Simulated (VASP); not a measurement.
Mg3BiSb: single point with PBEsol

The system is Mg3BiSb.

```
Mg Bi Sb
1.0
     0.00000    0.00266    7.26825
     6.89887    3.98815    0.00146
    -6.89887    3.98815    0.00146
Mg Bi Sb
9 3 3
Cartesian
  -0.0247 2.6746 4.5918
  4.6240 2.6746 4.5918
  -4.5992 2.6373 4.5920
  -4.5992 5.2893 2.7104
  0.0198 5.3312 2.6973
  -2.3194 1.3431 2.6959
  0.0068 -0.0770 -0.0123
  -2.3065 3.9112 -0.0108
  2.2996 4.1393 -0.0117
  0.0099 2.6579 1.5824
  4.5893 2.6579 1.5824
  -4.5992 5.3242 5.7054
  -4.5992 2.6655 1.6539
  -0.0008 5.3164 5.6300
  -2.2988 1.3282 5.6286
```

```
Program                : VASP 6.6.1
Task                   : single point
Functional             : PBEsol
Potentials or basis    : VASP PAW PBE potentials, release 64 (Mg, Bi_d, Sb)
Cutoff                 : 520 eV
k mesh                 : 6 × 6 × 6
Occupations            : gaussian, width 0.01 eV
Spin                   : no spin polarisation
Dipole correction      : no
Further INCAR settings : LREAL = Auto; ALGO = Normal; EDIFF = 1e-07; NBANDS = 52
```

The pressure is 0.0 GPa and the largest force is 0.024 eV/Å. The band gap on the k mesh is 0.06 eV (least direct gap 0.20 eV).

Forces on the atoms (eV/Å):
```
Mg   0.014 -0.008 -0.010
Mg  -0.014 -0.008 -0.010
Mg   0.000  0.015  0.004
Mg   0.000  0.015  0.003
Mg  -0.015 -0.009 -0.008
Mg   0.015 -0.009 -0.008
Mg  -0.001  0.005  0.003
Mg   0.001  0.005  0.003
Mg   0.000 -0.014  0.002
Bi   0.002 -0.003  0.004
Bi  -0.002 -0.003  0.004
Bi   0.000  0.014  0.002
Sb   0.000  0.002 -0.024
Sb  -0.001 -0.001  0.019
Sb   0.001 -0.001  0.019
```

Levels at points of the mesh, in eV from the valence-band top:
```csv
k point,band 36,band 37,band 38,band 39,band 40,band 41,band 42,band 43
"(0.00, 0.00, 0.00)",-1.09,-0.36,-0.35,0.00,0.20,0.21,0.46,0.97
"(0.50, 0.00, 0.00)",-0.79,-0.76,-0.65,-0.65,1.36,1.42,1.51,1.65
"(0.00, 0.50, 0.00)",-1.12,-0.97,-0.84,-0.78,0.26,1.57,1.58,1.73
"(0.50, 0.50, 0.00)",-1.58,-1.53,-1.49,-1.42,0.41,1.08,1.62,1.64
"(0.00, 0.50, 0.50)",-1.15,-0.89,-0.88,-0.84,0.27,1.56,1.58,1.73
"(0.50, 0.50, 0.50)",-1.59,-1.55,-1.51,-1.43,0.42,1.07,1.60,1.61
```

It took 17 min on 4 MPI ranks on Intel(R) Xeon(R) Platinum 8375C CPU @ 2.90GHz (Ice Lake) (shared host), peak memory 1 GiB a rank.

Caveat: the PAW data sets were made with another functional, which shifts forces and pressure a little; spin-orbit coupling is left out, which moves the levels of the heavy elements. A k mesh can miss the band edges.
